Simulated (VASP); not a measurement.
Input of a VASP 6.6.1 run:

Contents of POSCAR:

```
Ti4C5
1.0
    3.0603581490      0.0000000000      0.0000000000
   -1.5301790745      2.6503479017      0.0000000000
    0.0000000000      0.0000000000     27.7457018777
C Ti
5 4
Direct
    0.3333333333      0.6666666667      0.3063537566
    0.0000000000      0.0000000000      0.3964135423
    0.6666666667      0.3333333333      0.4864946017
    0.3333333333      0.6666666667      0.5792580209
    0.6666666667      0.8333333334      0.6614094445
    0.6666666667      0.3333333333      0.3513836495
    0.3333333333      0.6666666667      0.4414434351
    0.0000000000      0.0000000000      0.5295768640
    0.6666666667      0.3333333333      0.6163519840
```

Contents of INCAR.step1:

```
PREC = Accurate
ENCUT = 520
ISMEAR = 0
SIGMA = 0.1
LREAL = False
LASPH = True
NELM = 60
LDIPOL = True
IDIPOL = 3
DIPOL = 0.5 0.5 0.485
NBANDS = 44
GGA = PE
ALGO = Normal
EDIFF = 1E-4
LWAVE = True
LCHARG = False
```

INCAR.step2

```
PREC = Accurate
ENCUT = 520
EDIFF = 1E-6
ISMEAR = 0
SIGMA = 0.1
LREAL = False
LASPH = True
NELM = 60
ALGO = Normal
ISIF = 2
LWAVE = False
LCHARG = False
LDIPOL = True
IDIPOL = 3
DIPOL = 0.5 0.5 0.485
METAGGA = R2SCAN
LMIXTAU = True
NBANDS = 44
ISTART = 1
```

KPOINTS

```
regular mesh
0
Gamma
  12 12 1
```

Potentials or basis: VASP PAW PBE potentials, release 64 (C, Ti_sv).

The run is started by

```sh
$ cat potpaw_PBE.64/C/POTCAR potpaw_PBE.64/Ti_sv/POTCAR > POTCAR
$ cp INCAR.step1 INCAR
$ mpirun -np 1 vasp_std > vasp.out
$ cp INCAR.step2 INCAR
$ mpirun -np 1 vasp_std > vasp.out
```

Q: What does it give for the largest force?

A: 2.312 eV/Å.

Q: Predict the band gap on the k mesh.

A: Zero (bands 34 and 35 overlap by 0.78 eV).

Forces in eV/Å, atoms in the order of the input:
```
C   -0.007 -0.004  1.000
C    0.013  0.007 -0.349
C    0.040  0.023 -0.065
C   -0.354 -0.204 -2.276
C   -0.056 -0.033  0.044
Ti   0.014  0.008 -0.787
Ti   0.008  0.005 -0.037
Ti   0.131  0.075  0.676
Ti   0.211  0.122  1.794
```

Caveat: the PAW data sets were made with another functional, which shifts forces and pressure a little.

Run time: the r2SCAN single point behind this (9 atoms in its input) needed 1.9 h (wall time) on one MPI rank of Intel Xeon 8259CL. The host was shared with other jobs.
